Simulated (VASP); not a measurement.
Input of a VASP 6.6.1 run:

POSCAR

```
Bi
1.0
    3.3800000000      0.0000000000      0.0000000000
    0.0000000000      3.3800000000      0.0000000000
    0.0000000000      0.0000000000      3.3800000000
Bi
1
Direct
    0.0000000000      0.0000000000      0.0000000000
```

Contents of INCAR.step1:

```
  PREC = Accurate
  ENCUT = 550
  ISMEAR = -1
  SIGMA = 0.1
  LREAL = F
  LASPH = T
  NELM = 120
  GGA = PE
  ALGO = Normal
  EDIFF = 1E-5
  LWAVE = T
  LCHARG = F
  GGA_COMPAT = F
  IBRION = 2
  ISIF = 3
  EDIFFG = -0.005
  NELMIN = 4
  NSW = 100
```

INCAR.step2

```
  PREC = Accurate
  ENCUT = 550
  EDIFF = 1E-7
  ISMEAR = -1
  SIGMA = 0.1
  LREAL = F
  LASPH = T
  NELM = 120
  ALGO = Normal
  ISIF = 3
  LWAVE = F
  LCHARG = F
  METAGGA = R2SCAN
  LMIXTAU = T
  IBRION = 2
  NSW = 80
  EDIFFG = -0.02
  ISTART = 1
  GGA_COMPAT = F
  NELMIN = 4
```

Contents of KPOINTS:

```
regular mesh
0
Gamma
  6 6 6
```

Potentials or basis: VASP PAW PBE potentials, release 64 (Bi_d).

Run with:

```bash
$ cat potpaw_PBE.64/Bi_d/POTCAR > POTCAR
$ cp INCAR.step1 INCAR
$ mpirun -np 1 vasp_std > vasp.out
$ cp INCAR.step2 INCAR
$ mpirun -np 1 vasp_std > vasp.out
```

Q: What does it give for the space group after relaxing (to 0.1 Å)?

A: Pm-3m (No. 221).

Q: Predict the band gap on the k mesh.

A: Zero (an odd number of electrons rules out a gap without spin polarisation).

Q: Predict the relaxed volume.

A: 34.66 Å³/atom.

Q: What does it give for the relaxed cell?

A: a = 3.260 Å, b = 3.260 Å, c = 3.260 Å, α = 90.00°, β = 90.00°, γ = 90.00°.

Step by step:
| step | energy change (eV) | largest force (eV/Å) | pressure (GPa) | volume (Å³) |
| --- | --- | --- | --- | --- |
| 1 | 0.0000 | 0.0000 | -4.43 | 38.61 |
| 2 | -0.0457 | 0.0000 | 2.95 | 32.96 |
| 3 | -0.0606 | 0.0000 | -0.01 | 34.66 |

Caveat: the PAW data sets were made with another functional, which shifts forces and pressure a little; spin-orbit coupling is left out, which moves the levels of the heavy elements.

Run time: the r2SCAN cell relaxation behind this took 4.3 min (wall time) on one MPI rank of Intel Xeon 8481C. The host was shared with other jobs, which can slow a run.
